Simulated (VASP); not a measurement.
# YRe3 (P4mm) in VASP: single point with PBE

Aim: the single point of YRe3 with PBE.

Program: VASP 6.6.1. These are calculated values, not measurements. Logs are shortened: lines on timing, memory, paths and dates and some standing lists are left out, and cuts for length are marked.

## (1) The cell of the first run

The structure is tetragonal, space group P4mm (No. 99). Conventional cell: a = 4.114 Å, b = 4.114 Å, c = 4.114 Å, α = 90.00°, β = 90.00°, γ = 90.00°. Within 3.8 Å of Y (site symmetry 4mm) lie 12 Re at 2.91 to 2.92 Å. Re (site symmetry 2mm) has 8 Re at 2.77 to 3.05 Å and 4 Y at 2.91 Å within 3.7 Å. Within 3.7 Å of Re (site symmetry 4mm) lie 8 Re at 2.77 to 3.05 Å and 4 Y at 2.92 Å.

## (2) Single point, PBE (atom 3 (Re) moved 0.2 Å along z)

Contents of INCAR:

```
PREC = Accurate
ENCUT = 520
EDIFF = 1E-6
ISMEAR = 0
SIGMA = 0.05
LREAL = False
LASPH = True
NELM = 60
ALGO = Normal
ISIF = 2
LWAVE = False
LCHARG = True
GGA = PE
LELF = True
LVHAR = True
NBANDS = 24
```

Contents of KPOINTS:

```
regular mesh
0
Gamma
  8 8 8
```

Contents of POSCAR:

```
YRe3
1.0
    4.1143635288      0.0000000000      0.0000000000
    0.0000000000      4.1143635288      0.0000000000
    0.0000000000      0.0000000000      4.1143635288
Y Re
1 3
Direct
    0.0000000000      0.0000000000      0.0000000000
    0.0000000000      0.5000000000      0.5000000000
    0.5000000000      0.5000000000      0.0486101917
    0.5000000000      0.0000000000      0.5000000000
```

Potentials or basis: VASP PAW PBE potentials, release 64 (Y_sv, Re).

The run is started by

```
cat potpaw_PBE.64/Y_sv/POTCAR potpaw_PBE.64/Re/POTCAR > POTCAR
mpirun -np 1 vasp_std > vasp.out
```

OUTCAR:

```text
PREC = Accurate
   ENCUT = 520
   EDIFF = 1E-6
   ISMEAR = 0
   LREAL = False
   LASPH = True
   NELM = 60
   ISIF = 2
   GGA = PE

 ion  position               nearest neighbor table
   1  0.000  0.000  0.000-   2 2.91   4 2.91   2 2.91   4 2.91   2 2.91   2 2.91   4 2.91   4 2.91
                             3 2.92   3 2.92   3 2.92   3 2.92
   2  0.000  0.500  0.500-   3 2.77   3 2.77   4 2.91   1 2.91   1 2.91   4 2.91   1 2.91   1 2.91
                             4 2.91   4 2.91   3 3.05   3 3.05
   3  0.500  0.500  0.049-   2 2.77   4 2.77   4 2.77   2 2.77   1 2.92   1 2.92   1 2.92   1 2.92
                             2 3.05   4 3.05   2 3.05   4 3.05
   4  0.500  0.000  0.500-   3 2.77   3 2.77   1 2.91   1 2.91   2 2.91   2 2.91   1 2.91   2 2.91
                             1 2.91   2 2.91   3 3.05   3 3.05

  LATTYP: Found a simple cubic cell.
 ALAT       =     4.1143635288

  Lattice vectors:

 A1 = (   4.1143635288,   0.0000000000,   0.0000000000)
 A2 = (   0.0000000000,   4.1143635288,   0.0000000000)
 A3 = (   0.0000000000,   0.0000000000,   4.1143635288)

Analysis of symmetry for initial positions (statically):
=====================================================================
 Subroutine PRICEL returns:
 Original cell was already a primitive cell.

 Routine SETGRP: Setting up the symmetry group for a
 simple cubic supercell.

 Subroutine GETGRP returns: Found  8 space group operations
 (whereof  8 operations were pure point group operations)
 out of a pool of 48 trial point group operations.

The static configuration has the point symmetry C_4v.

Analysis of symmetry for dynamics (positions and initial velocities):
=====================================================================
 Subroutine PRICEL returns:
 Original cell was already a primitive cell.

 Routine SETGRP: Setting up the symmetry group for a
 simple cubic supercell.

 Subroutine GETGRP returns: Found  8 space group operations
 (whereof  8 operations were pure point group operations)
 out of a pool of 48 trial point group operations.

The dynamic configuration has the point symmetry C_4v.

 Subroutine INISYM returns: Found  8 space group operations
 (whereof  8 operations are pure point group operations),
 and found     1 'primitive' translations

----------------------------------------------------------------------------------------

                                     Primitive cell

  volume of cell :      69.6479

  direct lattice vectors                    reciprocal lattice vectors
     4.114363529  0.000000000  0.000000000     0.243050959  0.000000000  0.000000000
     0.000000000  4.114363529  0.000000000     0.000000000  0.243050959  0.000000000
     0.000000000  0.000000000  4.114363529     0.000000000  0.000000000  0.243050959

  length of vectors
     4.114363529  4.114363529  4.114363529     0.243050959  0.243050959  0.243050959

  position of ions in fractional coordinates (direct lattice)
     0.000000000  0.000000000  0.000000000
     0.000000000  0.500000000  0.500000000
     0.500000000  0.500000000  0.048610192
     0.500000000  0.000000000  0.500000000

  ion indices of the primitive-cell ions
   primitive index   ion index
                 1           1
                 2           2
                 3           3
                 4           4

----------------------------------------------------------------------------------------

 KPOINTS: regular mesh

Automatic generation of k-mesh.
 Grid dimensions read from file:
 generate k-points for:    8    8    8

 Generating k-lattice:

  Cartesian coordinates                     Fractional coordinates (reciprocal lattice)
     0.030381370  0.000000000  0.000000000     0.125000000  0.000000000  0.000000000
     0.000000000  0.030381370  0.000000000     0.000000000  0.125000000  0.000000000
     0.000000000  0.000000000  0.030381370     0.000000000  0.000000000  0.125000000

  Length of vectors
     0.030381370  0.030381370  0.030381370

  Shift w.r.t. Gamma in fractional coordinates (k-lattice)
     0.000000000  0.000000000  0.000000000

 Subroutine IBZKPT returns following result:
 ===========================================

 Found     75 irreducible k-points:

 Following reciprocal coordinates:
            Coordinates               Weight
  0.000000  0.000000  0.000000      1.000000
  0.125000  0.000000  0.000000      4.000000
  0.000000  0.000000  0.125000      2.000000
  0.250000  0.000000  0.000000      4.000000
  0.000000  0.000000  0.250000      2.000000
  0.375000  0.000000  0.000000      4.000000
[... 16 lines left out ...]
  0.375000  0.250000  0.000000      8.000000
  0.000000  0.375000  0.250000      8.000000
 [... further k-points ...]
   k-points           NKPTS =     75   k-points in BZ     NKDIM =     75   number of bands    NBANDS=     24
   number of dos      NEDOS =    301   number of ions     NIONS =      4
   total plane-waves  NPLWV =  32768
   dimension x,y,z NGX =    32 NGY =   32 NGZ =   32
   dimension x,y,z NGXF=    64 NGYF=   64 NGZF=   64
   ions per type =               1   3
   NGX,Y,Z   is equivalent  to a cutoff of  12.93, 12.93, 12.93 a.u.
   NGXF,Y,Z  is equivalent  to a cutoff of  25.86, 25.86, 25.86 a.u.
 SYSTEM =  unknown system
   PREC   = accura    normal or accurate (medium, high low for compatibility)
   ISTART =      0    job   : 0-new  1-cont  2-samecut
   ICHARG =      2    charge: 1-file 2-atom 10-const
   ISPIN  =      1    spin polarized calculation?
   LNONCOLLINEAR =      F non collinear calculations
   LSORBIT =      F    spin-orbit coupling
   LASPH  =      T    aspherical Exc in radial PAW
   ENCUT  =  520.0 eV  38.22 Ry    6.18 a.u.   7.65  7.65  7.65*2*pi/ulx,y,z
   NELM   =     60;   NELMIN=  2; NELMDL= -5     # of ELM steps
   EDIFF  = 0.1E-05   stopping-criterion for ELM
   LREAL  =      F    real-space projection
   EDIFFG = 0.1E-04   stopping-criterion for IOM
   NSW    =      0    number of steps for IOM
   IBRION =     -1    ionic relax: 0-MD 1-quasi-New 2-CG
   NFREE  =      0    steps in history (QN), initial steepest desc. (CG)
   ISIF   =      2    stress and relaxation
   ISYM   =      2    0-nonsym 1-usesym 2-fastsym
   POTIM  = 0.5000    time-step for ionic-motion
   TEBEG  =    0.0;   TEEND  =   0.0 temperature during run
   PSTRESS=    0.0 pullay stress
   NELECT =      32.0000    total number of electrons
   NUPDOWN=      -1.0000    fix difference up-down
   EMIN   =  10.00;   EMAX   =-10.00  energy-range for DOS
   EFERMI =   0.00;   METHOD = LEGACY
   ISMEAR =     0;   SIGMA  =   0.05  broadening in eV -4-tet -1-fermi 0-gaus
   EFERMI_NEDOS =   21; number of points for ismear=-14 and -15
   IALGO  =     38    algorithm
   IMIX   =      4    mixing-type and parameters
     AMIX     =   0.40;   BMIX     =  1.00
     AMIX_MAG =   1.60;   BMIX_MAG =  1.00
  volume/ion in A,a.u.               =      17.41       117.50
  Fermi-wavevector in a.u.,A,eV,Ry     =   1.263249  2.387194 21.712137  1.595797
  Thomas-Fermi vector in A             =   2.396615
   LORBIT       =      0    0 simple, 1 ext, 2 COOP (PROOUT), +10 PAW based schemes
   GGA     = PE    functional components
   LHFCALC =     F    Hartree Fock is set to
   AEXX    =    0.0000 exact exchange contribution
   IVDW    =     0    specifies the selected vdW correction
   LEPSILON=     F    determine dielectric tensor
   LRPA    =     F    only Hartree local field effects (RPA)
 non-spin polarized calculation
 Gauss-broadening in eV      SIGMA  =   0.05
  energy-cutoff  :      520.00
  volume of cell :       69.65
 maximum number of plane-waves:      1924
 NGX is ok and might be reduce to    32

 number of electron      32.0000001 magnetization

 Free energy of the ion-electron system (eV)
  ---------------------------------------------------
  ext. energy  EPLUGINS =         0.00000000
  ---------------------------------------------------
  free energy    TOTEN  =       -40.92594980 eV

  energy without entropy =      -40.92073406  energy(sigma->0) =      -40.92334193

 E-fermi :   6.1116     XC(G=0): -12.6259

 val. band max:        6.0982166535   @ k =   0.2500   0.2500   0.0000
 cond. band min:       6.1219429616   @ k =   0.3750   0.0000   0.0000
 fundamental gap:      0.0237263081
 Fermi energy:         6.1115704246

 k-point     1 :       0.0000    0.0000    0.0000
  band No.  band energies     occupation
      1     -34.4460      2.00000
      2     -14.6537      2.00000
      3     -14.6537      2.00000
      4     -14.6407      2.00000
      5      -1.9042      2.00000
      6       1.1608      2.00000
[... 16 lines left out ...]
     23       9.9010      0.00000
     24      12.2963      0.00000

 k-point     2 :       0.1250    0.0000    0.0000
  band No.  band energies     occupation
      1     -34.4443      2.00000
      2     -14.6842      2.00000
      3     -14.6586      2.00000
      4     -14.6456      2.00000
      5      -1.6851      2.00000
      6       1.2880      2.00000
[... 16 lines left out ...]
     23      10.7667      0.00000
     24      12.1594      0.00000

 k-point     3 :       0.0000    0.0000    0.1250
  band No.  band energies     occupation
      1     -34.4443      2.00000
      2     -14.6714      2.00000
      3     -14.6589      2.00000
      4     -14.6589      2.00000
      5      -1.6871      2.00000
      6       1.3160      2.00000
[... 16 lines left out ...]
     23      10.6085      0.00000
     24      12.1421      0.00000
[... 514 lines left out ...]
 k-point    23 :       0.3750    0.2500    0.0000
  band No.  band energies     occupation
      1     -34.4336      2.00000
      2     -14.8075      2.00000
      3     -14.7403      2.00000
      4     -14.6860      2.00000
      5       0.4329      2.00000
      6       2.2637      2.00000
[... 16 lines left out ...]
     23      10.6459      0.00000
     24      10.8944      0.00000

 k-point    24 :       0.0000    0.3750    0.2500
  band No.  band energies     occupation
      1     -34.4337      2.00000
      2     -14.8064      2.00000
      3     -14.7272      2.00000
      4     -14.6979      2.00000
      5       0.4313      2.00000
      6       2.2494      2.00000
[... 16 lines left out ...]
     23      10.7733      0.00000
     24      10.8009      0.00000

 [... further k-points ...]
[... 5 lines left out ...]
  --------------------------------------------------------------------------------------
  -------------------------------------------------------------------------------------
  Total        1.0456715      1.0456715     -0.6078134      0.0000000      0.0000000     -0.0000000
  in kB       24.0545849     24.0545849    -13.9821158      0.0000000      0.0000000     -0.0000000
  external PRESSURE =      11.3756846 kB  Pullay stress =       0.0000000 kB

 VOLUME and BASIS-vectors are now :
 -----------------------------------------------------------------------------
  energy-cutoff  :      520.00
  volume of cell :       69.65
      direct lattice vectors                 reciprocal lattice vectors
     4.114363529  0.000000000  0.000000000     0.243050959  0.000000000  0.000000000
     0.000000000  4.114363529  0.000000000     0.000000000  0.243050959  0.000000000
     0.000000000  0.000000000  4.114363529     0.000000000  0.000000000  0.243050959

 POSITION                                       TOTAL-FORCE (eV/Angst)
 -----------------------------------------------------------------------------------
      0.00000      0.00000      0.00000        -0.000000      0.000000     -0.552060
      0.00000      2.05718      2.05718         0.000000      0.000000     -0.165080
      2.05718      2.05718      0.20000         0.000000     -0.000000      0.882220
      2.05718      0.00000      2.05718         0.000000      0.000000     -0.165080
 -----------------------------------------------------------------------------------
    total drift:                                0.000000     -0.000000      0.000727

  FREE ENERGIE OF THE ION-ELECTRON SYSTEM (eV)
  ---------------------------------------------------
  free  energy   TOTEN  =       -40.9259497979 eV

  energy  without entropy=      -40.9207340571  energy(sigma->0) =      -40.92334193
```

Run time: 49 s. Hardware: 1 thread of Intel Xeon 6975P-C (Granite Rapids), shared host; peak memory 0.27 GiB.

What came out:

| Quantity | Value |
| --- | --- |
| Free energy | -40.9259 eV |
| Pressure | 1.1 GPa |
| Largest force | 0.882 eV/Å |
| Band gap on the k mesh | zero (bands 16 and 17 overlap by 2.09 eV) |

Forces on the atoms (eV/Å):
```
Y    0.000  0.000 -0.552
Re   0.000  0.000 -0.165
Re   0.000  0.000  0.882
Re   0.000  0.000 -0.165
```

Caveat: the cell differs from its parent crystal (atom 3 (Re) moved 0.2 Å along z); spin-orbit coupling is left out, which moves the levels of the heavy elements.

The gap in the log of VASP goes by the Fermi energy; the results here count the filled bands.